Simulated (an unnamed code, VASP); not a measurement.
## TiTe2: VASP beside the unnamed code

File INCAR:

```
  ALGO = Normal
  DIPOL = 0.5 0.5 0.403
  EDIFF = 1E-7
  ENCUT = 520
  GGA = PE
  IDIPOL = 3
  ISIF = 2
  ISMEAR = 0
  IVDW = 12
  LASPH = True
  LCHARG = False
  LDIPOL = True
  LREAL = False
  LWAVE = False
  NBANDS = 33
  NELM = 100
  PREC = Accurate
  SIGMA = 0.1
```

KPOINTS

```
k-points
0
Gamma
  9 9 1
```

File POSCAR:

```
TiTe2
1.0
    3.6786896756      0.0000000000      0.0000000000
   -1.8393448378      3.1858387117      0.0000000000
    0.0000000000      0.0000000000     24.5502267604
Te Ti
4 2
Direct
    0.3333333333      0.6666666667      0.1832976959
    0.6666666667      0.3333333333      0.3268855094
    0.8333333333      1.0000000000      0.4788189329
    1.1666666667      0.6666666667      0.6224067464
    0.0000000000      0.0000000000      0.2550916027
    0.5000000000      0.3333333333      0.5506128396
```

Input for the unnamed code:

```yaml
crystal:
  lattice:
    - [3.6786896756, 0.0, 0.0]
    - [-1.8393448378, 3.1858387117, 0.0]
    - [0.0, 0.0, 24.5502267604]
  atoms:
    - { symbol: Te, position: [0.3333333333, 0.6666666667, 0.1832976959] }
    - { symbol: Ti, position: [0.0, 0.0, 0.2550916027] }
    - { symbol: Te, position: [0.6666666667, 0.3333333333, 0.3268855094] }
    - { symbol: Te, position: [0.8333333333, 1.0, 0.4788189329] }
    - { symbol: Ti, position: [0.5, 0.3333333333, 0.5506128396] }
    - { symbol: Te, position: [1.1666666667, 0.6666666667, 0.6224067464] }
basis:
  ecutwfc: 420
kpoints:
  mp_grid: { grid: [9, 9, 1] }
hamiltonian:
  xc: pbe
  dispersion: d3bj
scf:
  occupations: { method: gaussian, width: 0.1 }
output:
  forces: true
  eigenvalues: true
efield:
  axis: 3
  dipole_correction: true
  ramp_width: 0.04
```

Alike in both runs: task single point; functional PBE; dispersion D3(BJ); k mesh 9 × 9 × 1; occupations gaussian, width 0.1 eV; no spin polarisation.

```csv
,VASP,unnamed code
version,VASP 6.6.1,unnamed code
potentials or method,"VASP PAW PBE potentials, release 64 (Te, Ti_sv)","scalar-relativistic, plane waves, PAW"
plane-wave cutoff (eV),520,420
valence electrons in the cell,48,88
```

```tsv
	VASP	unnamed code	unnamed code less VASP
gap on the k mesh at the Fermi level (eV)	none	none	-
rms of the force components (eV/Å)	0.039	0.036	-0.0027
```

A gap of «none» marks a metal or a gap that the smearing closes. VASP's potentials hold 48 valence electrons a cell and the unnamed code's 88, so a difference there can come from the potentials and not from the codes.

Spin-orbit coupling is off throughout.

Run times:

- unnamed code: 54 s of wall time on 1 thread of an Arm Neoverse V1, started by `dft run input.yaml --threads 1 --pin off --max-ram 3072MiB --backend cpu --events-out ev --progress --plain --runs-dir out`.

Each time is that of a single run on a host shared with other jobs, which can slow it. A time includes anything else that the run computed. The unnamed code was a development build. These times show the scale of the cost.
